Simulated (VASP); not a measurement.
A run of VASP 6.6.1:

Contents of INCAR:

```
SYSTEM = Sn2TeS
PREC = Accurate
ENCUT = 520
EDIFF = 1E-6
ISMEAR = -1
SIGMA = 0.02
LREAL = .False.
LASPH = .True.
NELM = 100
ALGO = Normal
ISIF = 2
LWAVE = .False.
LCHARG = .False.
GGA = PE
NBANDS = 28
```

KPOINTS

```
regular mesh
0
Gamma
  8 8 8
  0 0 0
```

File POSCAR:

```
Sn2TeS
1.0
    2.2073087622      1.2452514247      6.9777881502
   -2.2073087622      1.2452514247      6.9777881502
    0.0000000000     -2.4905028494      6.9777881502
S Te Sn
1 1 2
Direct
    1.0000000000      0.0000000000      0.0000000000
    0.5000000000      0.5000000000      0.5000000000
    0.2569741746      0.2569741746      0.2628787946
    0.7430258254      0.7430258254      0.7371212054
```

Potentials or basis: VASP PAW PBE potentials, release 64 (S, Te, Sn_d).

Run with:

```sh
$ cat potpaw_PBE.64/S/POTCAR potpaw_PBE.64/Te/POTCAR potpaw_PBE.64/Sn_d/POTCAR > POTCAR
$ mpirun -np 1 vasp_std > vasp.out
```

Hardware: 1 thread of Intel(R) Xeon(R) Platinum 8259CL CPU @ 2.50GHz (Skylake/Cascade Lake), with other jobs on the host.

Q: Estimate the wall time of this run.

A: Wall time 15 min on 1 thread of Intel(R) Xeon(R) Platinum 8259CL CPU @ 2.50GHz (Skylake/Cascade Lake), on a shared host, peak memory 0.75 GiB. Counts: scf iterations 14, k points 150.
